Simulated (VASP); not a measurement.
Input of a VASP 6.6.1 run:

The input INCAR:

```
  ALGO = Normal
  EDIFF = 1E-6
  ENCUT = 520
  GGA = PS
  ISIF = 2
  ISMEAR = 0
  LASPH = True
  LCHARG = False
  LREAL = False
  LWAVE = False
  NBANDS = 18
  NELM = 100
  PREC = Accurate
  SIGMA = 0.15
```

KPOINTS

```
k-points
0
Gamma
  18 18 10
```

Contents of POSCAR:

```
Au
1.0
    2.7549984899      0.0000000000      0.0000000000
   -1.3774992450      2.3858986797      0.0000000000
    0.0000000000      0.0000000000      5.0020000000
Au
2
Direct
    0.3333333333      0.6666666667      0.7500000000
    0.6666666667      0.3333333333      0.2500000000
```

Potentials or basis: VASP PAW PBE potentials, release 64 (Au).

Run with:

```sh
$ cat potpaw_PBE.64/Au/POTCAR > POTCAR
$ mpirun -np 1 vasp_std > vasp.out
```

What does it give for the band gap on the k mesh?

Zero (bands 11 and 12 overlap by 7.31 eV).

Estimate the pressure.

8.5 GPa.

Stress tensor (GPa, compression positive):
```
12.07  0.00  0.00
 0.00 12.07  0.00
 0.00  0.00  1.45
```

Caveat: the cell differs from its parent crystal (strain -0.050 along x and y, +0.025 along z); the stress differs along the axes, from 1 to 12 GPa; the PAW data sets were made with another functional, which shifts forces and pressure a little; spin-orbit coupling is left out, which moves the levels of the heavy elements.

Time and hardware: the PBEsol single point behind this (2 atoms in its input) took 78 s (wall time) on one MPI rank of AMD EPYC 7R13 (Zen 3). The host was shared, so the time is rough.
